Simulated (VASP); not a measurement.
# InCo2Cl6 (Fm-3m) in VASP: notebook, part 2 of 2

VASP 6.6.1. The steps go on from the part before.

**3. Single point, r2SCAN**

Input file POSCAR:

```
InCo2Cl6
1.0
    0.0000000000      5.0867430000      5.0867430000
    5.0867430000      0.0000000000      5.0867430000
    5.0867430000      5.0867430000      0.0000000000
Co In Cl
2 1 6
Direct
    0.2500000000      0.2500000000      0.2500000000
    0.7500000000      0.7500000000      0.7500000000
    0.5000000000      0.5000000000      0.5000000000
    0.2894000000      0.7106000000      0.2894000000
    0.2894000000      0.7106000000      0.7106000000
    0.7106000000      0.2894000000      0.7106000000
    0.7106000000      0.2894000000      0.2894000000
    0.2894000000      0.2894000000      0.7106000000
    0.7106000000      0.7106000000      0.2894000000
```

Input file INCAR.step1:

```
SYSTEM = InCo2Cl6
  PREC = Accurate
  ENCUT = 520
  ISMEAR = -1
  SIGMA = 0.1
  LREAL = .False.
  LASPH = .True.
  NELM = 100
  NBANDS = 46
  GGA = PE
  ALGO = Normal
  EDIFF = 1E-4
  LWAVE = .True.
  LCHARG = .False.
```

Input file INCAR.step2:

```
SYSTEM = InCo2Cl6
  PREC = Accurate
  ENCUT = 520
  EDIFF = 1E-6
  ISMEAR = -1
  SIGMA = 0.1
  LREAL = .False.
  LASPH = .True.
  NELM = 100
  ALGO = Normal
  ISIF = 2
  LWAVE = .False.
  LCHARG = .False.
  METAGGA = R2SCAN
  LMIXTAU = .True.
  NBANDS = 46
  ISTART = 1
```

Input file KPOINTS:

```
Automatic mesh
0
Gamma
  3 3 3
  0 0 0
```

Potentials or basis: VASP PAW PBE potentials, release 64 (Co, In_d, Cl).

Launch:

```sh
$ cat potpaw_PBE.64/Co/POTCAR potpaw_PBE.64/In_d/POTCAR potpaw_PBE.64/Cl/POTCAR > POTCAR
$ cp INCAR.step1 INCAR
$ mpirun -np 1 vasp_std > vasp.out
$ cp INCAR.step2 INCAR
$ mpirun -np 1 vasp_std > vasp.out
```

OUTCAR:

```text
SYSTEM = InCo2Cl6
   PREC = Accurate
   ENCUT = 520
   EDIFF = 1E-6
   ISMEAR = -1
   LREAL = .False.
   LASPH = .True.
   NELM = 100
   ISIF = 2
   METAGGA = R2SCAN
   ISTART = 1

 ion  position               nearest neighbor table
   1  0.250  0.250  0.250-
   2  0.750  0.750  0.750-
   3  0.500  0.500  0.500-   4 2.14   5 2.14   6 2.14   7 2.14   8 2.14   9 2.14
   4  0.289  0.711  0.289-   3 2.14
   5  0.289  0.711  0.711-   3 2.14
   6  0.711  0.289  0.711-   3 2.14
   7  0.711  0.289  0.289-   3 2.14
   8  0.289  0.289  0.711-   3 2.14
   9  0.711  0.711  0.289-   3 2.14

  LATTYP: Found a face centered cubic cell.
 ALAT       =    10.1734860000

  Lattice vectors:

 A1 = (   0.0000000000,   5.0867430000,   5.0867430000)
 A2 = (   5.0867430000,   0.0000000000,   5.0867430000)
 A3 = (   5.0867430000,   5.0867430000,   0.0000000000)

Analysis of symmetry for initial positions (statically):
=====================================================================
 Subroutine PRICEL returns:
[... 171 lines left out ...]
 k-point     1 :       0.0000    0.0000    0.0000
  band No.  band energies     occupation
      1     -16.0496      2.00000
      2     -15.9766      2.00000
      3     -15.9766      2.00000
      4     -14.5707      2.00000
      5     -14.5707      2.00000
      6     -14.5707      2.00000
[... 185 lines left out ...]
     45       6.6730      0.00000
     46       7.0232      0.00000

------------------------ aborting loop because EDIFF is reached ----------------------------------------

  FORCE on cell =-STRESS in cart. coord.  units (eV):
  Direction    XX          YY          ZZ          XY          YZ          ZX
  --------------------------------------------------------------------------------------
  -------------------------------------------------------------------------------------
  Total       25.2269047     25.2269047     25.2269047      0.0000000      0.0000000      0.0000000
  in kB      153.5412827    153.5412827    153.5412827      0.0000000      0.0000000      0.0000000
  external PRESSURE =     153.5412827 kB  Pullay stress =       0.0000000 kB

 VOLUME and BASIS-vectors are now :
 -----------------------------------------------------------------------------
  energy-cutoff  :      520.00
  volume of cell :      263.24
      direct lattice vectors                 reciprocal lattice vectors
     0.000000000  5.086743000  5.086743000    -0.098294724  0.098294724  0.098294724
     5.086743000  0.000000000  5.086743000     0.098294724 -0.098294724  0.098294724
     5.086743000  5.086743000  0.000000000     0.098294724  0.098294724 -0.098294724

 POSITION                                       TOTAL-FORCE (eV/Angst)
 -----------------------------------------------------------------------------------
      2.54337      2.54337      2.54337        -0.000000      0.000000      0.000000
      7.63011      7.63011      7.63011         0.000000     -0.000000      0.000000
      5.08674      5.08674      5.08674        -0.000000     -0.000000      0.000000
      5.08674      2.94421      5.08674        -0.000000     -7.932573      0.000000
      7.22928      5.08674      5.08674         7.932573     -0.000000      0.000000
      5.08674      7.22928      5.08674        -0.000000      7.932573      0.000000
      2.94421      5.08674      5.08674        -7.932573     -0.000000      0.000000
      5.08674      5.08674      2.94421        -0.000000     -0.000000     -7.932573
      5.08674      5.08674      7.22928        -0.000000     -0.000000      7.932573
 -----------------------------------------------------------------------------------
    total drift:                               -0.000000     -0.000000      0.000000

  FREE ENERGIE OF THE ION-ELECTRON SYSTEM (eV)
  ---------------------------------------------------
  free  energy   TOTEN  =       -75.2397357097 eV

  energy  without entropy=      -74.2814877939  energy(sigma->0) =      -74.76061175
```

OUTCAR.step1:

```text
SYSTEM = InCo2Cl6
   PREC = Accurate
   ENCUT = 520
   ISMEAR = -1
   LREAL = .False.
   LASPH = .True.
[... 421 lines left out ...]
      2.94421      5.08674      5.08674        -7.817997     -0.000000      0.000000
      5.08674      5.08674      2.94421         0.000000     -0.000000     -7.817997
      5.08674      5.08674      7.22928         0.000000     -0.000000      7.817997
 -----------------------------------------------------------------------------------
    total drift:                               -0.000000     -0.000000      0.000000

  FREE ENERGIE OF THE ION-ELECTRON SYSTEM (eV)
  ---------------------------------------------------
  free  energy   TOTEN  =       -17.0543307174 eV

  energy  without entropy=      -15.9147960730  energy(sigma->0) =      -16.48456340
```

OSZICAR.step1:

```text
N       E                     dE             d eps       ncg     rms          rms(c)
DAV:   1     0.759631061452E+03    0.75963E+03   -0.30703E+04   368   0.151E+03
DAV:   2     0.123138716087E+03   -0.63649E+03   -0.61228E+03   382   0.378E+02
DAV:   3    -0.122349096512E+02   -0.13537E+03   -0.12790E+03   496   0.176E+02
DAV:   4    -0.227601816840E+02   -0.10525E+02   -0.10321E+02   424   0.499E+01
DAV:   5    -0.231815714268E+02   -0.42139E+00   -0.42089E+00   506   0.114E+01    0.257E+01
DAV:   6    -0.335442848811E+02   -0.10363E+02   -0.79470E+01   486   0.376E+01    0.384E+01
DAV:   7    -0.187320668115E+02    0.14812E+02   -0.29514E+01   424   0.613E+01    0.114E+01
DAV:   8    -0.175231645481E+02    0.12089E+01   -0.32652E+00   412   0.746E+00    0.576E+00
DAV:   9    -0.170767864057E+02    0.44638E+00   -0.12109E+00   460   0.534E+00    0.288E+00
DAV:  10    -0.170643088502E+02    0.12478E-01   -0.24042E-01   456   0.245E+00    0.185E+00
DAV:  11    -0.172316642310E+02   -0.16736E+00   -0.72432E-01   506   0.411E+00    0.720E+00
DAV:  12    -0.170539484601E+02    0.17772E+00   -0.88540E-01   530   0.353E+00    0.394E-01
DAV:  13    -0.170539423936E+02    0.60665E-05   -0.94021E-03   512   0.476E-01    0.315E-01
DAV:  14    -0.170547333405E+02   -0.79095E-03   -0.12418E-03   452   0.230E-01    0.308E-01
DAV:  15    -0.170544750500E+02    0.25829E-03   -0.17154E-04   280   0.118E-01    0.196E-01
DAV:  16    -0.170542825876E+02    0.19246E-03   -0.37091E-04   330   0.158E-01    0.462E-02
DAV:  17    -0.170543307174E+02   -0.48130E-04   -0.66736E-05   238   0.520E-02
   1 F= -.17054331E+02 E0= -.16484563E+02  d E =-.113953E+01
```

Run time: 18 min. Hardware: 1 thread of Intel Xeon Platinum 8175M at 2.50GHz (Skylake/Cascade Lake), shared host; peak memory 0.45 GiB.

What came out:

```
Free energy            : -75.2397 eV
Pressure               : 15.4 GPa
Largest force          : 7.933 eV/Å
Band gap on the k mesh : zero (an odd number of electrons rules out a gap without spin polarisation)
```

Forces in eV/Å, atoms in the order of the input:
```
Co   0.000  0.000  0.000
Co   0.000  0.000  0.000
In   0.000  0.000  0.000
Cl   0.000 -7.933  0.000
Cl   7.933  0.000  0.000
Cl   0.000  7.933  0.000
Cl  -7.933  0.000  0.000
Cl   0.000  0.000 -7.933
Cl   0.000  0.000  7.933
```

Caveat: the cell stands under pressure; the PAW data sets were made with another functional, which shifts forces and pressure a little; spin-orbit coupling is left out, which moves the levels of the heavy elements; an odd number of electrons without spin polarisation forces a metal; a magnetic or distorted state may lie lower; the run has no spin polarisation; semilocal functionals often make such compounds metallic where correlation or magnetic order opens a gap, which also shifts bond lengths. With open d or f shells a metallic result of r2SCAN can be an artefact of self-interaction; +U or a hybrid may open a gap.

**4. Single point, r2SCAN+U**

POSCAR is that of step 3.

Input file INCAR.step1:

```
  PREC = Accurate
  ENCUT = 520
  ISMEAR = -1
  SIGMA = 0.1
  LREAL = F
  LASPH = T
  NELM = 150
  LMAXMIX = 4
  LDAU = T
  LDAUTYPE = 2
  LDAUL = 2 -1 -1
  LDAUU = 1 0 0
  LDAUJ = 0 0 0
  NBANDS = 46
  GGA = PE
  ALGO = Normal
  EDIFF = 1E-4
  LWAVE = T
  LCHARG = F
```

Input file INCAR.step2:

```
  PREC = Accurate
  ENCUT = 520
  EDIFF = 1E-7
  ISMEAR = -1
  SIGMA = 0.1
  LREAL = F
  LASPH = T
  NELM = 150
  ALGO = Normal
  ISIF = 2
  LWAVE = F
  LCHARG = F
  LMAXMIX = 4
  LDAU = T
  LDAUTYPE = 2
  LDAUL = 2 -1 -1
  LDAUU = 1 0 0
  LDAUJ = 0 0 0
  LDAUPRINT = 1
  METAGGA = R2SCAN
  LMIXTAU = T
  NBANDS = 46
  ISTART = 1
```

Input file KPOINTS:

```
Automatic mesh
0
Gamma
  3 3 3
```

Potentials or basis: VASP PAW PBE potentials, release 64 (Co, In_d, Cl).

Launch:

```sh
$ cat potpaw_PBE.64/Co/POTCAR potpaw_PBE.64/In_d/POTCAR potpaw_PBE.64/Cl/POTCAR > POTCAR
$ cp INCAR.step1 INCAR
$ mpirun -np 1 vasp_std > vasp.out
$ cp INCAR.step2 INCAR
$ mpirun -np 1 vasp_std > vasp.out
```

OUTCAR:

```text
PREC = Accurate
   ENCUT = 520
   EDIFF = 1E-7
   ISMEAR = -1
   LREAL = F
   LASPH = T
   NELM = 150
   ISIF = 2
   METAGGA = R2SCAN
   ISTART = 1

 ion  position               nearest neighbor table
   1  0.250  0.250  0.250-
   2  0.750  0.750  0.750-
   3  0.500  0.500  0.500-   4 2.14   5 2.14   6 2.14   7 2.14   8 2.14   9 2.14
   4  0.289  0.711  0.289-   3 2.14
   5  0.289  0.711  0.711-   3 2.14
   6  0.711  0.289  0.711-   3 2.14
   7  0.711  0.289  0.289-   3 2.14
   8  0.289  0.289  0.711-   3 2.14
   9  0.711  0.711  0.289-   3 2.14

  LATTYP: Found a face centered cubic cell.
 ALAT       =    10.1734860000

  Lattice vectors:

 A1 = (   0.0000000000,   5.0867430000,   5.0867430000)
 A2 = (   5.0867430000,   0.0000000000,   5.0867430000)
 A3 = (   5.0867430000,   5.0867430000,   0.0000000000)

Analysis of symmetry for initial positions (statically):
=====================================================================
 Subroutine PRICEL returns:
 Original cell was already a primitive cell.

 Routine SETGRP: Setting up the symmetry group for a
 face centered cubic supercell.

 Subroutine GETGRP returns: Found 48 space group operations
 (whereof 48 operations were pure point group operations)
 out of a pool of 48 trial point group operations.

The static configuration has the point symmetry O_h .

Analysis of symmetry for dynamics (positions and initial velocities):
=====================================================================
 Subroutine PRICEL returns:
 Original cell was already a primitive cell.

 Routine SETGRP: Setting up the symmetry group for a
 face centered cubic supercell.

 Subroutine GETGRP returns: Found 48 space group operations
 (whereof 48 operations were pure point group operations)
 out of a pool of 48 trial point group operations.

The dynamic configuration has the point symmetry O_h .

 Subroutine INISYM returns: Found 48 space group operations
 (whereof 48 operations are pure point group operations),
 and found     1 'primitive' translations

----------------------------------------------------------------------------------------

[... 152 lines left out ...]
  o =  0.6027  v =  0.0000  0.0000  0.0000  0.0000  0.0000  1.0000  0.0000  0.0000  0.0000  0.0000      0.0000  0.0000  0.0000  0.0000  0.0000  0.0000  0.0000  0.0000  0.0000  0.0000
  o =  0.6027  v =  0.0000  0.0000  0.0000  0.0000  0.0000  0.0000 -0.8869  0.0000 -0.4619  0.0000      0.0000  0.0000  0.0000  0.0000  0.0000  0.0000  0.0000  0.0000  0.0000  0.0000
  o =  0.6027  v =  0.0000 -0.8869  0.0000 -0.4619  0.0000  0.0000  0.0000  0.0000  0.0000  0.0000      0.0000  0.0000  0.0000  0.0000  0.0000  0.0000  0.0000  0.0000  0.0000  0.0000
  o =  0.9487  v =  0.0000  0.0000  0.0000  0.0000  0.0000  0.0000 -0.0000 -1.0000 -0.0000 -0.0003      0.0000  0.0000  0.0000  0.0000  0.0000  0.0000  0.0000  0.0000  0.0000  0.0000
  o =  0.9487  v =  0.0000 -0.0000 -1.0000 -0.0000 -0.0003  0.0000  0.0000  0.0000  0.0000  0.0000      0.0000  0.0000  0.0000  0.0000  0.0000  0.0000  0.0000  0.0000  0.0000  0.0000
  o =  0.9487  v =  0.0000  0.0000 -0.0003  0.0000  1.0000  0.0000  0.0000  0.0000  0.0000  0.0000      0.0000  0.0000  0.0000  0.0000  0.0000  0.0000  0.0000  0.0000  0.0000  0.0000
  o =  0.9487  v =  0.0000  0.0000  0.0000  0.0000  0.0000  0.0000  0.0000 -0.0003  0.0000  1.0000      0.0000  0.0000  0.0000  0.0000  0.0000  0.0000  0.0000  0.0000  0.0000  0.0000

atom =   2  type =  1  l = 2

 onsite density matrix

spin component  1

  0.6027 -0.0000 -0.0000 -0.0000  0.0000
 -0.0000  0.6027 -0.0000 -0.0000 -0.0000
 -0.0000 -0.0000  0.9487  0.0000 -0.0000
 -0.0000 -0.0000  0.0000  0.6027  0.0000
  0.0000 -0.0000 -0.0000  0.0000  0.9487

spin component  2

  0.6027 -0.0000 -0.0000 -0.0000  0.0000
 -0.0000  0.6027 -0.0000 -0.0000 -0.0000
 -0.0000 -0.0000  0.9487  0.0000 -0.0000
 -0.0000 -0.0000  0.0000  0.6027  0.0000
  0.0000 -0.0000 -0.0000  0.0000  0.9487

 occupancies and eigenvectors

  o =  0.6027  v =  1.0000  0.0000  0.0000  0.0000  0.0000  0.0000  0.0000  0.0000  0.0000  0.0000      0.0000  0.0000  0.0000  0.0000  0.0000  0.0000  0.0000  0.0000  0.0000  0.0000
  o =  0.6027  v =  0.0000  0.0000  0.0000  0.0000  0.0000  1.0000  0.0000  0.0000  0.0000  0.0000      0.0000  0.0000  0.0000  0.0000  0.0000  0.0000  0.0000  0.0000  0.0000  0.0000
  o =  0.6027  v =  0.0000  0.3773 -0.0000 -0.9261  0.0000  0.0000  0.0000  0.0000  0.0000  0.0000      0.0000  0.0000  0.0000  0.0000  0.0000  0.0000  0.0000  0.0000  0.0000  0.0000
  o =  0.6027  v =  0.0000  0.0000  0.0000  0.0000  0.0000  0.0000  0.3773 -0.0000 -0.9261  0.0000      0.0000  0.0000  0.0000  0.0000  0.0000  0.0000  0.0000  0.0000  0.0000  0.0000
  o =  0.6027  v =  0.0000  0.9261  0.0000  0.3773 -0.0000  0.0000  0.0000  0.0000  0.0000  0.0000      0.0000  0.0000  0.0000  0.0000  0.0000  0.0000  0.0000  0.0000  0.0000  0.0000
  o =  0.6027  v =  0.0000  0.0000  0.0000  0.0000  0.0000  0.0000  0.9261  0.0000  0.3773 -0.0000      0.0000  0.0000  0.0000  0.0000  0.0000  0.0000  0.0000  0.0000  0.0000  0.0000
  o =  0.9487  v =  0.0000  0.0000  0.0000  0.0000  0.0000  0.0000  0.0000 -1.0000  0.0000  0.0002      0.0000  0.0000  0.0000  0.0000  0.0000  0.0000  0.0000  0.0000  0.0000  0.0000
  o =  0.9487  v =  0.0000  0.0000 -1.0000  0.0000  0.0002  0.0000  0.0000  0.0000  0.0000  0.0000      0.0000  0.0000  0.0000  0.0000  0.0000  0.0000  0.0000  0.0000  0.0000  0.0000
  o =  0.9487  v =  0.0000 -0.0000  0.0002  0.0000  1.0000  0.0000  0.0000  0.0000  0.0000  0.0000      0.0000  0.0000  0.0000  0.0000  0.0000  0.0000  0.0000  0.0000  0.0000  0.0000
  o =  0.9487  v =  0.0000  0.0000  0.0000  0.0000  0.0000  0.0000 -0.0000  0.0002  0.0000  1.0000      0.0000  0.0000  0.0000  0.0000  0.0000  0.0000  0.0000  0.0000  0.0000  0.0000

 number of electron      73.0000008 magnetization

 Free energy of the ion-electron system (eV)
  ---------------------------------------------------
  ext. energy  EPLUGINS =         0.00000000
  ---------------------------------------------------
  free energy    TOTEN  =       -73.58576644 eV

  energy without entropy =      -72.69580122  energy(sigma->0) =      -73.14078383

 E-fermi :   0.2477     XC(G=0):  -8.1684

 val. band max:        0.2348416886   @ k =  -0.3333   0.3333   0.0000
 cond. band min:       0.2504062361   @ k =   0.3333   0.3333   0.0000
 fundamental gap:      0.0155645474
 Fermi energy:         0.2477020177

 k-point     1 :       0.0000    0.0000    0.0000
  band No.  band energies     occupation
      1     -16.0530      2.00000
      2     -15.9846      2.00000
      3     -15.9845      2.00000
      4     -14.5735      2.00000
      5     -14.5735      2.00000
      6     -14.5735      2.00000
[... 185 lines left out ...]
     45       6.6883      0.00000
     46       7.0425      0.00000

------------------------ aborting loop because EDIFF is reached ----------------------------------------

  FORCE on cell =-STRESS in cart. coord.  units (eV):
  Direction    XX          YY          ZZ          XY          YZ          ZX
  --------------------------------------------------------------------------------------
  -------------------------------------------------------------------------------------
  Total       25.2429261     25.2429261     25.2429261     -0.0000000     -0.0000000      0.0000000
  in kB      153.6387956    153.6387956    153.6387956     -0.0000000     -0.0000000      0.0000000
  external PRESSURE =     153.6387956 kB  Pullay stress =       0.0000000 kB

 VOLUME and BASIS-vectors are now :
 -----------------------------------------------------------------------------
  energy-cutoff  :      520.00
  volume of cell :      263.24
      direct lattice vectors                 reciprocal lattice vectors
     0.000000000  5.086743000  5.086743000    -0.098294724  0.098294724  0.098294724
     5.086743000  0.000000000  5.086743000     0.098294724 -0.098294724  0.098294724
     5.086743000  5.086743000  0.000000000     0.098294724  0.098294724 -0.098294724

 POSITION                                       TOTAL-FORCE (eV/Angst)
 -----------------------------------------------------------------------------------
      2.54337      2.54337      2.54337         0.000000      0.000000      0.000000
      7.63011      7.63011      7.63011         0.000000      0.000000      0.000000
      5.08674      5.08674      5.08674         0.000000      0.000000     -0.000000
      5.08674      2.94421      5.08674         0.000000     -7.923613      0.000000
      7.22928      5.08674      5.08674         7.923613      0.000000      0.000000
      5.08674      7.22928      5.08674         0.000000      7.923613      0.000000
      2.94421      5.08674      5.08674        -7.923613      0.000000      0.000000
      5.08674      5.08674      2.94421         0.000000      0.000000     -7.923613
      5.08674      5.08674      7.22928         0.000000      0.000000      7.923613
 -----------------------------------------------------------------------------------
    total drift:                               -0.000000     -0.000000      0.000000

  FREE ENERGIE OF THE ION-ELECTRON SYSTEM (eV)
  ---------------------------------------------------
  free  energy   TOTEN  =       -73.5857664448 eV

  energy  without entropy=      -72.6958012188  energy(sigma->0) =      -73.14078383
```

Wall time 16 min (1 thread of Intel Xeon Platinum 8175M at 2.50GHz (Skylake/Cascade Lake), shared host); peak memory 0.45 GiB.

What came out:

```
Free energy            : -73.5858 eV
Pressure               : 15.4 GPa
Largest force          : 7.924 eV/Å
Band gap on the k mesh : zero (an odd number of electrons rules out a gap without spin polarisation)
```

Forces on the atoms (eV/Å):
```
Co   0.000  0.000  0.000
Co   0.000  0.000  0.000
In   0.000  0.000  0.000
Cl   0.000 -7.924  0.000
Cl   7.924  0.000  0.000
Cl   0.000  7.924  0.000
Cl  -7.924  0.000  0.000
Cl   0.000  0.000 -7.924
Cl   0.000  0.000  7.924
```

Levels at points of the mesh, in eV from the Fermi level:
| k point | band 34 | band 35 | band 36 | band 37 | band 38 | band 39 | band 40 | band 41 | band 42 | band 43 |
| --- | --- | --- | --- | --- | --- | --- | --- | --- | --- | --- |
| (0.00, 0.00, 0.00) | -0.12 | -0.12 | -0.12 | -0.10 | -0.10 | -0.10 | 1.15 | 1.50 | 6.50 | 6.77 |

Eigenvalues of the final occupation matrices:
| site | spin | trace | eigenvalues |
| --- | --- | --- | --- |
| site 1 d | 1 | 3.71 | 0.60 0.60 0.60 0.95 0.95 |
| site 1 d | 2 | 3.71 | 0.60 0.60 0.60 0.95 0.95 |
| site 2 d | 1 | 3.71 | 0.60 0.60 0.60 0.95 0.95 |
| site 2 d | 2 | 3.71 | 0.60 0.60 0.60 0.95 0.95 |

Caveat: the cell stands under pressure; the PAW data sets were made with another functional, which shifts forces and pressure a little; spin-orbit coupling is left out, which moves the levels of the heavy elements; an odd number of electrons without spin polarisation forces a metal; a magnetic or distorted state may lie lower; the run has no spin polarisation; U without spin polarisation on a metal has little footing.
